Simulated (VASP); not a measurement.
Crystal: GaW.

```
CELL_PARAMETERS angstrom
3.43891 0.00000 0.00000
0.00000 3.43891 0.00000
0.00000 0.00000 3.43891
ATOMIC_POSITIONS crystal
Ga 0.50000 0.50000 0.50000
W 0.00000 0.00000 0.00000
```

The cell was generated, and may not be a known phase.

- Program: VASP 6.6.1
- Task: relaxation of cell and atoms
- Functional: PBE
- Potentials or basis: VASP PAW PBE potentials, release 64 (Ga_d, W_sv)
- Cutoff: 500 eV
- k mesh: 6 × 6 × 6
- Occupations: gaussian, width 0.1 eV
- Spin: no spin polarisation

At the start: pressure -28.8 GPa; volume 20.33 Å³/atom.

Q: Where does the relaxation end?

A: Over 5 steps the energy falls by 584.3 meV/atom and the volume is 15.35 Å³/atom (-24.5 %); space group Pm-3m (No. 221, to 0.1 Å) before and after.

Step by step:
```tsv
step	energy change (eV)	largest force (eV/Å)	pressure (GPa)	volume (Å³)
1	0.0000	0.0000	-28.78	40.67
2	0.9874	0.0000	114.05	22.74
3	-1.1619	0.0000	-3.49	31.29
4	-1.1677	0.0000	-1.27	30.91
5	-1.1685	0.0000	0.02	30.70
```

Final structure:
```yaml
crystal:
  lattice:
    - [3.13120, 0.00000, 0.00000]
    - [0.00000, 3.13120, 0.00000]
    - [0.00000, 0.00000, 3.13120]
  atoms:
    - { symbol: Ga, position: [0.50000, 0.50000, 0.50000] }
    - { symbol: W, position: [0.00000, 0.00000, 0.00000] }
```

Caveat: the volume moved by over 15 % at a fixed basis, so the end points are rough.

Timing: the PBE cell relaxation behind this (2 atoms in its input) needed 89 s of wall time on one MPI rank of Intel Xeon 8481C. Command: `mpirun -np 1 vasp_std > vasp.out`. The host was shared with other jobs.
